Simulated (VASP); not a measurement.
# CaI (Pm) in VASP: single point with PBEsol+D4

Aim: the single point of CaI with PBEsol+D4.

Program: VASP 6.6.1. These are calculated values, not measurements. Logs are shortened: lines on timing, memory, paths and dates and some standing lists are left out, and cuts for length are marked.

### Step 1. The cell of the first run

The structure is monoclinic, space group Pm (No. 6). Conventional cell: a = 4.087 Å, b = 4.576 Å, c = 4.147 Å, α = 90.00°, β = 118.56°, γ = 90.00°. Ca (site symmetry m) has 6 I at 3.29 to 3.34 Å and 6 Ca at 4.09 to 4.21 Å within 4.3 Å. I (site symmetry m) has 6 Ca at 3.29 to 3.34 Å and 6 I at 4.09 to 4.21 Å within 4.3 Å.

### Step 2. Single point, PBEsol+D4

Input file INCAR:

```
SYSTEM = CaI
ALGO = Normal
EDIFF = 1E-6
ENCUT = 500
GGA = PS
GGA_COMPAT = .FALSE.
ISIF = 2
ISMEAR = 0
IVDW = 13
LASPH = .TRUE.
LCHARG = .TRUE.
LELF = .TRUE.
LREAL = .FALSE.
LVHAR = .TRUE.
LWAVE = .FALSE.
NBANDS = 16
NELM = 120
PREC = Accurate
SIGMA = 0.05
```

Input file KPOINTS:

```
k-points
0
G
  10 10 8
  0 0 0
```

Input file POSCAR:

```
CaI
1.0
    4.1468204600      0.0691136743      0.0000000000
   -2.0135560322      3.5566950328      0.0000000000
    0.0000000000      0.0000000000      4.5762290000
Ca I
1 1
Direct
    0.0000000000      0.0000000000      0.5000000000
    0.6666666667      0.3333333333      0.0000000000
```

Potentials or basis: VASP PAW PBE potentials, release 64 (Ca_sv, I).

On the command line:

```bash
$ cat potpaw_PBE.64/Ca_sv/POTCAR potpaw_PBE.64/I/POTCAR > POTCAR
$ mpirun -np 1 vasp_std > vasp.out
```

OUTCAR:

```text
SYSTEM = CaI
   EDIFF = 1E-6
   ENCUT = 500
   GGA = PS
   ISIF = 2
   ISMEAR = 0
   IVDW = 13
   LASPH = .TRUE.
   LREAL = .FALSE.
   NELM = 120
   PREC = Accurate

 ion  position               nearest neighbor table
   1  0.000  0.000  0.500-   2 3.29   2 3.29   2 3.31   2 3.31   2 3.34   2 3.34
   2  0.667  0.333  0.000-   1 3.29   1 3.29   1 3.31   1 3.31   1 3.34   1 3.34

  Warning from LATTYP: Monoclinic adjustment (A1->A3, A2->A1, A3->A2)!
  LATTYP: Found a simple monoclinic cell.
 ALAT       =     4.0871123610
 B/A-ratio  =     1.1196729123
 C/A-ratio  =     1.0147497796
 COS(beta)  =    -0.4780897216

  Lattice vectors:

 A1 = (  -2.0135560322,   3.5566950328,   0.0000000000)
 A2 = (   0.0000000000,   0.0000000000,   4.5762290000)
 A3 = (   4.1468204600,   0.0691136743,   0.0000000000)

Analysis of symmetry for initial positions (statically):
=====================================================================
 Subroutine PRICEL returns:
 Original cell was already a primitive cell.

 Routine SETGRP: Setting up the symmetry group for a
 simple monoclinic supercell.

 Subroutine GETGRP returns: Found  2 space group operations
 (whereof  2 operations were pure point group operations)
 out of a pool of  4 trial point group operations.

The static configuration has the point symmetry C_1h.

Analysis of symmetry for dynamics (positions and initial velocities):
=====================================================================
 Subroutine PRICEL returns:
 Original cell was already a primitive cell.

 Routine SETGRP: Setting up the symmetry group for a
 simple monoclinic supercell.

 Subroutine GETGRP returns: Found  2 space group operations
 (whereof  2 operations were pure point group operations)
 out of a pool of  4 trial point group operations.

The dynamic configuration has the point symmetry C_1h.

 Subroutine INISYM returns: Found  2 space group operations
 (whereof  2 operations are pure point group operations),
 and found     1 'primitive' translations

----------------------------------------------------------------------------------------

                                     Primitive cell

  volume of cell :      68.1315

  direct lattice vectors                    reciprocal lattice vectors
     4.146820460  0.069113674  0.000000000     0.238894518  0.135245641  0.000000000
    -2.013556032  3.556695033  0.000000000    -0.004642197  0.278531802  0.000000000
     0.000000000  0.000000000  4.576229000     0.000000000  0.000000000  0.218520533

  length of vectors
[... 84 lines left out ...]
   EDIFFG = 0.1E-04   stopping-criterion for IOM
   NSW    =      0    number of steps for IOM
   IBRION =     -1    ionic relax: 0-MD 1-quasi-New 2-CG
   NFREE  =      0    steps in history (QN), initial steepest desc. (CG)
   ISIF   =      2    stress and relaxation
   ISYM   =      2    0-nonsym 1-usesym 2-fastsym
   POTIM  = 0.5000    time-step for ionic-motion
   TEBEG  =    0.0;   TEEND  =   0.0 temperature during run
   PSTRESS=    0.0 pullay stress
   NELECT =      17.0000    total number of electrons
   NUPDOWN=      -1.0000    fix difference up-down
   EMIN   =  10.00;   EMAX   =-10.00  energy-range for DOS
   EFERMI =   0.00;   METHOD = LEGACY
   ISMEAR =     0;   SIGMA  =   0.05  broadening in eV -4-tet -1-fermi 0-gaus
   EFERMI_NEDOS =   21; number of points for ismear=-14 and -15
   IALGO  =     38    algorithm
   IMIX   =      4    mixing-type and parameters
     AMIX     =   0.40;   BMIX     =  1.00
     AMIX_MAG =   1.60;   BMIX_MAG =  1.00
  volume/ion in A,a.u.               =      34.07       229.89
  Fermi-wavevector in a.u.,A,eV,Ry     =   1.030643  1.947634 14.452458  1.062226
  Thomas-Fermi vector in A             =   2.164752
   LORBIT       =      0    0 simple, 1 ext, 2 COOP (PROOUT), +10 PAW based schemes
   GGA     = PS    functional components
   LHFCALC =     F    Hartree Fock is set to
   AEXX    =    0.0000 exact exchange contribution
   IVDW    =    13    specifies the selected vdW correction
   LEPSILON=     F    determine dielectric tensor
   LRPA    =     F    only Hartree local field effects (RPA)
 non-spin polarized calculation
 Gauss-broadening in eV      SIGMA  =   0.05
  energy-cutoff  :      500.00
  volume of cell :       68.13
 maximum number of plane-waves:      1753
   NGX = 15   NGY = 15   NGZ = 17

 number of electron      16.9999999 magnetization

 Free energy of the ion-electron system (eV)
  ---------------------------------------------------
  ext. energy  EPLUGINS =         0.00000000
  ---------------------------------------------------
  free energy    TOTEN  =        -5.93496925 eV

  energy without entropy =       -5.93171853  energy(sigma->0) =       -5.93334389

 E-fermi :   5.4852     XC(G=0):  -8.8377

 val. band max:        5.4847793703   @ k =  -0.0000   0.3000   0.2500
 cond. band min:       5.4968155255   @ k =  -0.3000   0.3000   0.2500
 fundamental gap:      0.0120361551
 Fermi energy:         5.4851750217

 k-point     1 :       0.0000    0.0000    0.0000
  band No.  band energies     occupation
      1     -36.7501      2.00000
      2     -17.8960      2.00000
      3     -17.7981      2.00000
      4     -17.7874      2.00000
      5      -9.6798      2.00000
      6       0.6641      2.00000
[... 433 lines left out ...]
      3     -17.8300      2.00000
      4     -17.8057      2.00000
      5      -9.4127      2.00000
      6       0.1484      2.00000
[... 8 lines left out ...]
     15      10.2629      0.00000
     16      11.0465      0.00000

 [... further k-points ...]

------------------------ aborting loop because EDIFF is reached ----------------------------------------

  DFT-D4 for vdW energy calculation

  Edisp (eV):   -0.36298

  FORCE on cell =-STRESS in cart. coord.  units (eV):
  Direction    XX          YY          ZZ          XY          YZ          ZX
  --------------------------------------------------------------------------------------
  -------------------------------------------------------------------------------------
  Total      -1.08201    -1.06904    -1.26036    -0.20999     0.00000     0.00000
  in kB     -25.44443   -25.13938   -29.63850    -4.93811     0.00000     0.00000
  external pressure =      -26.74 kB  Pullay stress =        0.00 kB

 VOLUME and BASIS-vectors are now :
 -----------------------------------------------------------------------------
  energy-cutoff  :      500.00
  volume of cell :       68.13
      direct lattice vectors                 reciprocal lattice vectors
     4.146820460  0.069113674  0.000000000     0.238894518  0.135245641  0.000000000
    -2.013556032  3.556695033  0.000000000    -0.004642197  0.278531802  0.000000000
     0.000000000  0.000000000  4.576229000     0.000000000  0.000000000  0.218520533

 POSITION                                       TOTAL-FORCE (eV/Angst)
 -----------------------------------------------------------------------------------
      0.00000      0.00000      2.28811         0.025523     -0.002068      0.000000
      2.09336      1.23164      0.00000        -0.025523      0.002068      0.000000
 -----------------------------------------------------------------------------------
    total drift:                                0.000060      0.000080     -0.000000

  FREE ENERGIE OF THE ION-ELECTRON SYSTEM (eV)
  ---------------------------------------------------
  free  energy   TOTEN  =        -6.2979461777 eV

  energy  without entropy=       -6.2946954582  energy(sigma->0) =       -6.29632082
```

stdout:

```text
POSCAR found type information on POSCAR CaI
 POSCAR found :  2 types and       2 ions
 scaLAPACK will be used
 -----------------------------------------------------------------------------
|                                                                             |
|                                                                             |
|     You enforced a specific xc type in the INCAR file but a different       |
|     I HOPE YOU KNOW WHAT YOU ARE DOING!                                     |
|                                                                             |
 -----------------------------------------------------------------------------

 LDA part: xc-table for (Slater+PW92), standard interpolation
 POSCAR, INCAR and KPOINTS ok, starting setup
 FFT: planning ... GRIDC
 FFT: planning ... GRID_SOFT
 FFT: planning ... GRID
 WAVECAR not read
 entering main loop
```

Run time: 5.5 min. Hardware: 1 thread of Intel Xeon 8259CL, shared host; peak memory 0.39 GiB.

What came out:

```yaml
Free_energy: -6.2979 eV
Pressure: -2.7 GPa
Largest_force: 0.026 eV/Å
Dispersion_energy_per_atom: -0.181 eV
```

Forces in eV/Å, atoms in the order of the input:
```
Ca   0.026 -0.002  0.000
I   -0.026  0.002  0.000
```

Caveat: the PAW data sets were made with another functional, which shifts forces and pressure a little; spin-orbit coupling is left out, which moves the levels of the heavy elements; an odd number of electrons without spin polarisation forces a metal; a magnetic or distorted state may lie lower; pairwise dispersion overbinds metals, which lowers pressure and volume.
